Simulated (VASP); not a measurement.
Input of a VASP 6.6.1 run:

Contents of INCAR:

```
PREC = Accurate ; ENCUT = 520
EDIFF = 1E-7 ; ISMEAR = -1
SIGMA = 0.02 ; LREAL = F
LASPH = T ; NELM = 100
ALGO = Normal ; ISIF = 2
LWAVE = F ; LCHARG = T
GGA = PS ; LELF = T
LVHAR = T ; NBANDS = 22
```

Contents of KPOINTS:

```
Automatic mesh
0
Gamma
  6 6 4
```

File POSCAR:

```
NaI
1.0
    5.3885449560      0.0000000000      0.0000000000
   -2.6942724780      4.6666168213      0.0000000000
    0.0000000000      0.0000000000      6.3931888843
Na I
2 2
Direct
    0.3333333333      0.6666666667      0.2500000000
    0.6666666667      0.3333333333      0.7500000000
    0.6666666667      0.3333333333      0.2500000000
    0.3333333333      0.6666666667      0.7500000000
```

Potentials or basis: VASP PAW PBE potentials, release 64 (Na_pv, I).

The run is started by

```sh
$ cat potpaw_PBE.64/Na_pv/POTCAR potpaw_PBE.64/I/POTCAR > POTCAR
$ mpirun -np 1 vasp_std > vasp.out
```

Question: Estimate the band gap on the k mesh.

Answer: 3.50 eV.

Question: Predict the pressure.

Answer: 0.1 GPa.

Caveat: the PAW data sets were made with another functional, which shifts forces and pressure a little; spin-orbit coupling is left out, which moves the levels of the heavy elements.

The PBEsol single point behind this (4 atoms in its input) took 1.8 min on one MPI rank of Intel Xeon 8259CL. The host was shared with other jobs, which can slow a run.
